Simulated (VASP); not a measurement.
Write the native input for VASP 6.6.1 that does the following.

```
Task                   : single point
Functional             : PBE
Potentials or basis    : VASP PAW PBE potentials, release 64 (Hf_pv, Cl)
Cutoff                 : 500 eV
k mesh                 : 4 × 4 × 2
Occupations            : gaussian, width 0.2 eV
Spin                   : no spin polarisation
Dipole correction      : no
Further INCAR settings : ALGO = Normal; EDIFF = 1e-06; NBANDS = 41
```

The structure of Hf5Cl2 lies in POSCAR:

```
Hf5Cl2
1.0
    5.9633724637      0.0000000000      0.0000000000
   -2.9816862319      5.1644320458      0.0000000000
    0.0000000000      0.0000000000      7.2613178169
Hf Cl
5 2
Direct
    0.5000000000      0.0000000000      0.5586579722
    0.0000000000      0.5000000000      0.5586579722
    0.5000000000      0.5000000000      0.5586579722
    0.3333333333      0.6666666667      0.2341857192
    0.6666666667      0.3333333333      0.2341857192
    0.3333333333      0.6666666667      0.8615792726
    0.6666666667      0.3333333333      0.8615792726
```

The cell was generated, and may not be a known phase.

The input as run:

INCAR

```
SYSTEM = Hf5Cl2
  PREC = Accurate
  ENCUT = 500
  EDIFF = 1E-6
  ISMEAR = 0
  SIGMA = 0.2
  LREAL = .False.
  LASPH = .True.
  NELM = 120
  ALGO = Normal
  ISIF = 2
  LWAVE = .False.
  LCHARG = .True.
  GGA = PE
  LELF = .True.
  LVHAR = .True.
  NBANDS = 41
  GGA_COMPAT = .False.
```

KPOINTS

```
regular mesh
0
Gamma
  4 4 2
  0 0 0
```

Potentials or basis: VASP PAW PBE potentials, release 64 (Hf_pv, Cl).

The run is started by

```console
$ cat potpaw_PBE.64/Hf_pv/POTCAR potpaw_PBE.64/Cl/POTCAR > POTCAR
$ mpirun -np 1 vasp_std > vasp.out
```

Results of the run:

The pressure is 0.0 GPa, the largest force is 0.087 eV/Å and the band gap on the k mesh is zero (bands 32 and 33 overlap by 0.20 eV).

Caveat: the k points lie up to 0.43 Å⁻¹ apart; spin-orbit coupling is left out, which moves the levels of the heavy elements.

It took 2.2 min on 1 thread of Intel(R) Xeon(R) Processor (Emerald Rapids), on a shared host, peak memory 0.36 GiB.
